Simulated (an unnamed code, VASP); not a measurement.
One calculation of Cu, two programs

```
Cu
1.0
     1.34831   -4.17724    0.00000
     1.34831    4.17724    0.00000
     0.00000    0.00000    2.46756
Cu
2
Direct
  0.13385 0.86615 0.25000
  0.86615 0.13385 0.75000
```

Change from the starting cell: normal strain along x +0.1100, normal strain along y +0.0550.

Alike in both runs: task single point; functional PBEsol; k mesh 20 × 20 × 18; occupations gaussian, width 0.15 eV; no spin polarisation.

```csv
,VASP,unnamed code
version,VASP 6.6.1,unnamed code
potentials or method,"VASP PAW PBE potentials, release 64 (Cu)","scalar-relativistic, plane waves, PAW"
plane-wave cutoff (eV),520,520
valence electrons in the cell,22,38
```

```csv
,VASP,unnamed code,unnamed code less VASP
gap on the k mesh at the Fermi level (eV),none,none,-
pressure (GPa),-13.8,-14.5,-0.66
"traceless stress, the component that is largest in VASP (GPa)",6.81,6.76,-0.050
rms of the force components (eV/Å),0.140,0.142,+0.0015
```

VASP's potentials were made for PBE, not for PBEsol, and the unnamed code warns of the same on its side. Atom by atom the forces differ by 0.002 eV/Å (rms over components). A gap of «none» marks a metal or a gap that the smearing closes. With one functional, cell and mesh, what is left measures potentials, basis and numerics. VASP's potentials hold 22 valence electrons a cell and the unnamed code's 38, so a difference there can come from the potentials and not from the codes.

Cost of the runs:

|  | VASP | unnamed code |
| --- | --- | --- |
| wall time | not given | 48 s |
| run on | 1 core | 2 threads |
| processor | AMD EPYC 7R13 | Arm Neoverse N1 |
| launch command | `mpirun -np 1 vasp_std > vasp.out` | `dft run input.yaml --threads 2 --pin off --max-ram 4096MiB --backend cpu --events-out ev --progress --plain --runs-dir out` |

Each run was timed once on a shared host, so it is rough. A time includes anything else that the run computed. The unnamed code was a development build. These times show the scale of the cost.
